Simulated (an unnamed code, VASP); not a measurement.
Two plane-wave programs on PdBr3

```
Br Pd
1.0
     6.06184    0.00000    0.00000
     0.00000    6.06184    0.00000
     0.00000    0.00000    6.06184
Br Pd
6 2
Direct
  0.25000 0.00000 0.50000
  0.50000 0.75000 0.00000
  0.75000 0.00000 0.50000
  0.50000 0.25000 0.00000
  0.00000 0.50000 0.75000
  0.00000 0.50000 0.25000
  0.00000 0.00000 0.00000
  0.50000 0.50000 0.50000
```

Alike in both runs: task single point; functional r2SCAN; k mesh 3 × 3 × 3; occupations gaussian, width 0.0192 eV; no spin polarisation.

|  | VASP | unnamed code |
| --- | --- | --- |
| version | VASP 6.6.1 | unnamed code |
| potentials or method | VASP PAW PBE potentials, release 64 (Br, Pd) | PAW plane waves |
| plane-wave cutoff (eV) | 550 | 500 |
| valence electrons in the cell | 62 | 78 |

|  | VASP | unnamed code | unnamed code less VASP |
| --- | --- | --- | --- |
| gap on the k mesh at the Fermi level (eV) | none | none | - |
| pressure (GPa) | -5.0 | -4.9 | +0.04 |

VASP's potentials were made for PBE, not for r2SCAN. A gap of «none» marks a metal or a gap that the smearing closes. VASP's potentials hold 62 valence electrons a cell and the unnamed code's 78, so a difference there can come from the potentials and not from the codes.

Run times:

- unnamed code: 8.4 s of wall time on 1 thread of an Arm Neoverse V2, started by `dft run input.yaml --threads 1 --pin off --max-ram 2560MiB --backend cpu --events-out ev --progress --plain --runs-dir out`.

Each time is that of a single run on a host shared with other jobs, which can slow it. A time includes anything else that the run computed. The unnamed code was a development build. These times show the scale of the cost.
